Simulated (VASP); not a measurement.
# InP (I-4m2) in VASP: a series of runs

InP is run at these levels: r2SCAN; tasks: single point.

Everything below comes from runs of VASP 6.6.1. Logs are shortened: lines on timing, memory, paths and dates and some standing lists are left out, and cuts for length are marked.

## Step 1: The cell of the first run

It takes space group I-4m2 (No. 119, tetragonal). Conventional cell: a = 4.010 Å, b = 4.010 Å, c = 6.154 Å, α = 90.00°, β = 90.00°, γ = 90.00°. In (site symmetry -4m2) has 4 P at 2.53 Å within 3.3 Å. P (site symmetry -4m2) has 4 In at 2.53 Å within 3.3 Å.

## Step 2: Single point, r2SCAN, non-collinear spin, zero start, spin-orbit coupling (epitaxial xy strain -4.0%)

File POSCAR:

```
InP
1.0
    0.0000000000      2.8356361294      3.0770474638
    2.8356361294      0.0000000000      3.0770474638
    2.8356361294      2.8356361294      0.0000000000
In P
1 1
Direct
    0.0000000000      0.0000000000      0.0000000000
    0.2500000000      0.2500000000      0.2500000000
```

File INCAR.step1:

```
ALGO = Normal
EDIFF = 1E-4
ENCUT = 520
GGA = PE
GGA_COMPAT = False
ISMEAR = -1
LASPH = True
LCHARG = False
LREAL = False
LSORBIT = True
LWAVE = True
MAGMOM = 0 0 0 0 0 0
NBANDS = 30
NELM = 150
PREC = Accurate
SIGMA = 0.02
```

File INCAR.step2:

```
ALGO = Normal
EDIFF = 1E-6
ENCUT = 520
GGA_COMPAT = False
ISIF = 2
ISMEAR = -1
ISTART = 1
LASPH = True
LCHARG = False
LMIXTAU = True
LORBIT = 11
LORBMOM = True
LREAL = False
LSORBIT = True
LWAVE = False
MAGMOM = 0 0 0 0 0 0
METAGGA = R2SCAN
NBANDS = 30
NELM = 150
PREC = Accurate
SIGMA = 0.02
```

File KPOINTS:

```
k-points
0
Gamma
  8 8 8
```

Potentials or basis: VASP PAW PBE potentials, release 64 (In_d, P).

Run with:

```
$ cat potpaw_PBE.64/In_d/POTCAR potpaw_PBE.64/P/POTCAR > POTCAR
$ cp INCAR.step1 INCAR
$ mpirun -np 1 vasp_ncl > vasp.out
$ cp INCAR.step2 INCAR
$ mpirun -np 1 vasp_ncl > vasp.out
```

OUTCAR:

```text
EDIFF = 1E-6
   ENCUT = 520
   ISIF = 2
   ISMEAR = -1
   ISTART = 1
   LASPH = True
   LORBIT = 11
   LREAL = False
   LSORBIT = True
   METAGGA = R2SCAN
   NELM = 150
   PREC = Accurate

 ion  position               nearest neighbor table
   1  0.000  0.000  0.000-   2 2.53   2 2.53   2 2.53   2 2.53
   2  0.250  0.250  0.250-   1 2.53   1 2.53   1 2.53   1 2.53

  LATTYP: Found a body centered tetragonal cell.
 ALAT       =     4.0101950722
 C/A-ratio  =     1.5346123610

  Lattice vectors:

 A1 = (  -2.8356361294,   0.0000000000,   3.0770474638)
 A2 = (   2.8356361294,   0.0000000000,   3.0770474638)
 A3 = (   0.0000000000,   2.8356361294,  -3.0770474638)

Analysis of symmetry for initial positions (statically):
=====================================================================
 Subroutine PRICEL returns:
 Original cell was already a primitive cell.

 Routine SETGRP: Setting up the symmetry group for a
 body centered tetragonal supercell.

 Subroutine GETGRP returns: Found  8 space group operations
 (whereof  8 operations were pure point group operations)
 out of a pool of 16 trial point group operations.

The static configuration has the point symmetry D_2d.

Analysis of symmetry for dynamics (positions and initial velocities):
=====================================================================
 Subroutine PRICEL returns:
 Original cell was already a primitive cell.

 Routine SETGRP: Setting up the symmetry group for a
 body centered tetragonal supercell.

 Subroutine GETGRP returns: Found  8 space group operations
 (whereof  8 operations were pure point group operations)
 out of a pool of 16 trial point group operations.

The dynamic configuration has the point symmetry D_2d.

Analysis of structural, dynamic, and magnetic symmetry:
=====================================================================
 Subroutine PRICEL returns:
 Original cell was already a primitive cell.

 Routine SETGRP: Setting up the symmetry group for a
 body centered tetragonal supercell.

 Subroutine GETGRP returns: Found  8 space group operations
 (whereof  8 operations were pure point group operations)
 out of a pool of 16 trial point group operations.

The overall configuration has the point symmetry D_2d.

 Subroutine INISYM returns: Found  8 space group operations
 (whereof  8 operations are pure point group operations),
 and found     1 'primitive' translations

----------------------------------------------------------------------------------------

                                     Primitive cell

  volume of cell :      49.4840

  direct lattice vectors                    reciprocal lattice vectors
     0.000000000  2.835636129  3.077047464    -0.176327278  0.176327278  0.162493431
     2.835636129  0.000000000  3.077047464     0.176327278 -0.176327278  0.162493431
     2.835636129  2.835636129  0.000000000     0.176327278  0.176327278 -0.162493431

  length of vectors
     4.184382075  4.184382075  4.010195072     0.297635235  0.297635235  0.297635235

  position of ions in fractional coordinates (direct lattice)
     0.000000000  0.000000000  0.000000000
     0.250000000  0.250000000  0.250000000

  ion indices of the primitive-cell ions
   primitive index   ion index
                 1           1
                 2           2

----------------------------------------------------------------------------------------

 KPOINTS: k-points

Automatic generation of k-mesh.
 Grid dimensions read from file:
 generate k-points for:    8    8    8

 Generating k-lattice:

  Cartesian coordinates                     Fractional coordinates (reciprocal lattice)
    -0.022040910  0.022040910  0.020311679     0.125000000  0.000000000  0.000000000
     0.022040910 -0.022040910  0.020311679     0.000000000  0.125000000  0.000000000
     0.022040910  0.022040910 -0.020311679    -0.000000000 -0.000000000  0.125000000

  Length of vectors
     0.037204404  0.037204404  0.037204404

  Shift w.r.t. Gamma in fractional coordinates (k-lattice)
     0.000000000  0.000000000  0.000000000

 Subroutine IBZKPT returns following result:
 ===========================================

 Found     87 irreducible k-points:

 Following reciprocal coordinates:
            Coordinates               Weight
  0.000000  0.000000  0.000000      1.000000
  0.125000  0.000000  0.000000      4.000000
 -0.125000  0.000000  0.000000      4.000000
  0.250000  0.000000  0.000000      4.000000
 -0.250000  0.000000  0.000000      4.000000
  0.375000 -0.000000  0.000000      4.000000
[... 16 lines left out ...]
 -0.375000 -0.250000  0.000000      4.000000
[... 21 lines left out ...]
   LREAL  =      F    real-space projection
   EDIFFG = 0.1E-04   stopping-criterion for IOM
   NSW    =      0    number of steps for IOM
   IBRION =     -1    ionic relax: 0-MD 1-quasi-New 2-CG
   NFREE  =      0    steps in history (QN), initial steepest desc. (CG)
   ISIF   =      2    stress and relaxation
   ISYM   =      2    0-nonsym 1-usesym 2-fastsym
   POTIM  = 0.5000    time-step for ionic-motion
   TEBEG  =    0.0;   TEEND  =   0.0 temperature during run
   PSTRESS=    0.0 pullay stress
   NELECT =      18.0000    total number of electrons
   NUPDOWN=      -1.0000    fix difference up-down
   EMIN   =  10.00;   EMAX   =-10.00  energy-range for DOS
   EFERMI =   0.00;   METHOD = LEGACY
   ISMEAR =    -1;   SIGMA  =   0.02  broadening in eV -4-tet -1-fermi 0-gaus
   EFERMI_NEDOS =   21; number of points for ismear=-14 and -15
   IALGO  =     38    algorithm
   IMIX   =      4    mixing-type and parameters
     AMIX     =   0.40;   BMIX     =  1.00
     AMIX_MAG =   1.60;   BMIX_MAG =  1.00
  volume/ion in A,a.u.               =      24.74       166.97
  Fermi-wavevector in a.u.,A,eV,Ry     =   1.168631  2.208392 18.581443  1.365698
  Thomas-Fermi vector in A             =   2.305115
   LORBIT       =     11    0 simple, 1 ext, 2 COOP (PROOUT), +10 PAW based schemes
   METAGGA = R2SCAN    functional components
   LHFCALC =     F    Hartree Fock is set to
   AEXX    =    0.0000 exact exchange contribution
   IVDW    =     0    specifies the selected vdW correction
   LEPSILON=     F    determine dielectric tensor
   LRPA    =     F    only Hartree local field effects (RPA)
  energy-cutoff  :      520.00
  volume of cell :       49.48
 maximum number of plane-waves:      2712
   NGX = 15   NGY = 15   NGZ = 15

 number of electron      18.0000002 magnetization       0.0000000     -0.0000000      0.0000000

 number of electron      18.0000002 magnetization      -0.0000000      0.0000000     -0.0000000

 Free energy of the ion-electron system (eV)
  ---------------------------------------------------
  ext. energy  EPLUGINS =         0.00000000
  ---------------------------------------------------
  free energy    TOTEN  =       -32.28032638 eV

  energy without entropy =      -32.28032638  energy(sigma->0) =      -32.28032638

 E-fermi :   5.7479     XC(G=0):  -9.9666

 val. band max:        5.3763423062   @ k =   0.0000   0.0000   0.0000
 cond. band min:       6.4297886047   @ k =   0.0000   0.0000   0.0000
 fundamental gap:      1.0534462984
 Fermi energy:         5.7479296731

 k-point     1 :       0.0000    0.0000    0.0000
  band No.  band energies     occupation
      1      -9.9447      1.00000
      2      -9.9447      1.00000
      3      -9.9233      1.00000
      4      -9.9233      1.00000
      5      -9.1597      1.00000
      6      -9.1597      1.00000
[... 781 lines left out ...]
     29      16.5988      0.00000
     30      16.6119      0.00000

 [... further k-points ...]
[... 5 lines left out ...]
  --------------------------------------------------------------------------------------
  -------------------------------------------------------------------------------------
  Total        1.2586873      1.2586873     -0.0531971      0.0000000      0.0000000      0.0000000
  in kB       40.7533445     40.7533445     -1.7223981      0.0000000      0.0000000      0.0000000
  external PRESSURE =      26.5947636 kB  Pullay stress =       0.0000000 kB

 VOLUME and BASIS-vectors are now :
 -----------------------------------------------------------------------------
  energy-cutoff  :      520.00
  volume of cell :       49.48
      direct lattice vectors                 reciprocal lattice vectors
     0.000000000  2.835636129  3.077047464    -0.176327278  0.176327278  0.162493431
     2.835636129  0.000000000  3.077047464     0.176327278 -0.176327278  0.162493431
     2.835636129  2.835636129  0.000000000     0.176327278  0.176327278 -0.162493431

 POSITION                                       TOTAL-FORCE (eV/Angst)
 -----------------------------------------------------------------------------------
      0.00000      0.00000      0.00000        -0.000000     -0.000000      0.000000
      1.41782      1.41782      1.53852         0.000000      0.000000      0.000000
 -----------------------------------------------------------------------------------
    total drift:                                0.000023      0.000023      0.000015

  FREE ENERGIE OF THE ION-ELECTRON SYSTEM (eV)
  ---------------------------------------------------
  free  energy   TOTEN  =       -32.2803263774 eV

  energy  without entropy=      -32.2803263774  energy(sigma->0) =      -32.28032638

 orbital moment (x)

 # of ion     p       d       tot
 ----------------------------------------
  1        -0.000  -0.000  -0.000
  2         0.000   0.000   0.000
 ----------------------------------------
            0.000  -0.000  -0.000

 orbital moment (y)

 # of ion     p       d       tot
 ----------------------------------------
  1        -0.000  -0.000  -0.000
  2         0.000   0.000   0.000
 ----------------------------------------
           -0.000  -0.000  -0.000

 orbital moment (z)

 # of ion     p       d       tot
 ----------------------------------------
  1         0.000  -0.000  -0.000
  2         0.000   0.000   0.000
 ----------------------------------------
            0.000  -0.000  -0.000

 Spin-Orbit-Coupling matrix elements

 Ion:    1  E_soc:     -0.0682978
 l=   1
     0.0000000    -0.0050757    -0.0050456
    -0.0050757     0.0000000    -0.0050757
    -0.0050456    -0.0050757     0.0000000
 l=   2
     0.0000000    -0.0012933     0.0000000    -0.0012933    -0.0050205
    -0.0012933     0.0000000    -0.0037678    -0.0013006    -0.0012543
     0.0000000    -0.0037678     0.0000000    -0.0037678     0.0000000
    -0.0012933    -0.0013006    -0.0037678     0.0000000    -0.0012543
    -0.0050205    -0.0012543     0.0000000    -0.0012543     0.0000000
 l=   3
     0.0000000     0.0000000     0.0000000     0.0000000     0.0000000     0.0000000     0.0000000
     0.0000000     0.0000000     0.0000000     0.0000000     0.0000000     0.0000000     0.0000000
     0.0000000     0.0000000     0.0000000     0.0000000     0.0000000     0.0000000     0.0000000
     0.0000000     0.0000000     0.0000000     0.0000000     0.0000000     0.0000000     0.0000000
     0.0000000     0.0000000     0.0000000     0.0000000     0.0000000     0.0000000     0.0000000
     0.0000000     0.0000000     0.0000000     0.0000000     0.0000000     0.0000000     0.0000000
     0.0000000     0.0000000     0.0000000     0.0000000     0.0000000     0.0000000     0.0000000

 Ion:    2  E_soc:     -0.0010337
 l=   1
     0.0000000    -0.0001688    -0.0001793
    -0.0001688     0.0000000    -0.0001688
    -0.0001793    -0.0001688     0.0000000
 l=   2
     0.0000000     0.0000000     0.0000000     0.0000000     0.0000000
     0.0000000     0.0000000     0.0000000     0.0000000     0.0000000
     0.0000000     0.0000000     0.0000000     0.0000000     0.0000000
     0.0000000     0.0000000     0.0000000     0.0000000     0.0000000
     0.0000000     0.0000000     0.0000000     0.0000000     0.0000000
 l=   3
     0.0000000     0.0000000     0.0000000     0.0000000     0.0000000     0.0000000     0.0000000
     0.0000000     0.0000000     0.0000000     0.0000000     0.0000000     0.0000000     0.0000000
     0.0000000     0.0000000     0.0000000     0.0000000     0.0000000     0.0000000     0.0000000
     0.0000000     0.0000000     0.0000000     0.0000000     0.0000000     0.0000000     0.0000000
     0.0000000     0.0000000     0.0000000     0.0000000     0.0000000     0.0000000     0.0000000
     0.0000000     0.0000000     0.0000000     0.0000000     0.0000000     0.0000000     0.0000000
     0.0000000     0.0000000     0.0000000     0.0000000     0.0000000     0.0000000     0.0000000

 total charge

# of ion       s       p       d       tot
------------------------------------------
    1        0.819   0.818   9.906  11.543
    2        1.017   1.527   0.000   2.543
--------------------------------------------------
tot          1.835   2.345   9.906  14.086

 magnetization (x)

# of ion       s       p       d       tot
------------------------------------------
    1        0.000   0.000   0.000   0.000
    2        0.000   0.000   0.000   0.000
--------------------------------------------------
tot          0.000   0.000   0.000   0.000

 magnetization (y)

# of ion       s       p       d       tot
------------------------------------------
    1        0.000   0.000  -0.000  -0.000
    2        0.000  -0.000   0.000  -0.000
--------------------------------------------------
tot          0.000  -0.000  -0.000  -0.000

 magnetization (z)

# of ion       s       p       d       tot
------------------------------------------
    1        0.000  -0.000  -0.000  -0.000
    2       -0.000  -0.000   0.000  -0.000
--------------------------------------------------
tot         -0.000  -0.000  -0.000  -0.000
```

Wall time 17 min (1 thread of Intel Xeon Platinum 8488C (Sapphire Rapids), shared host); peak memory 0.47 GiB.

What came out:

| Property | Result |
| --- | --- |
| Free energy | -32.2803 eV |
| Pressure | 2.7 GPa |
| Net moment | 0.00 μB per cell |
| Valence electrons inside the program's atomic spheres | In 11.54; P 2.54 |

Moments on the atoms (μB; x, y, z):
```
In  0.00 0.00 0.00
P   0.00 0.00 0.00
```

Caveat: the cell differs from its parent crystal (epitaxial xy strain -4.0%); the PAW data sets were made with another functional, which shifts forces and pressure a little.

[end of part 1 of 2]
